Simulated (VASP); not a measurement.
The system is Sb2O.

```
CELL_PARAMETERS angstrom
5.43666 0.00000 0.00000
-2.71833 4.70828 0.00000
0.00000 0.00000 3.45624
ATOMIC_POSITIONS crystal
Sb 0.66667 0.33333 0.50000
Sb 0.33333 0.66667 0.50000
O 0.00000 0.00000 0.00000
```

The cell was generated, and may not be a known phase.

| Property | Result |
| --- | --- |
| Program | VASP 6.6.1 |
| Task | relaxation of cell and atoms |
| Functional | PBE |
| Potentials or basis | VASP PAW PBE potentials, release 64 (Sb, O) |
| Cutoff | 600 eV |
| k mesh | 4 × 4 × 6 |
| Occupations | gaussian, width 0.2 eV |
| Spin | no spin polarisation |

At the start: pressure -10.8 GPa; volume 29.49 Å³/atom.

**Question.** How do energy, volume and symmetry change on relaxing?

**Answer.** Over 5 steps the energy falls by 431.8 meV/atom and the volume is 20.47 Å³/atom (-30.6 %); space group P6/mmm (No. 191, to 0.1 Å) before and after.

The path:
```
step  energy change (eV)  largest force (eV/Å)  pressure (GPa)  volume (Å³)
   1              0.0000                0.0000          -10.77        88.47
   2             -1.2228                0.0000           -3.41        65.43
   3             -1.2594                0.0000           -0.14        62.21
   4             -1.2948                0.0000            0.36        61.50
   5             -1.2953                0.0000            0.46        61.40
```

Final structure:
```xyz
3
Lattice="4.8765 0.0000 0.0000 -2.4383 4.2232 0.0000 0.0000 0.0000 2.9815" Properties=species:S:1:pos:R:3 pbc="T T T"
Sb    2.4383    1.4077    1.4908
Sb    0.0000    2.8155    1.4908
O     0.0000    0.0000    0.0000
```

Caveat: the volume moved by over 15 % at a fixed basis, so the end points are rough.

The PBE cell relaxation behind this (3 atoms in its input) needed 1.8 min (wall time) on one MPI rank of Intel Xeon 8481C. The command was `mpirun -np 1 vasp_std > vasp.out`. The host was shared with other jobs.
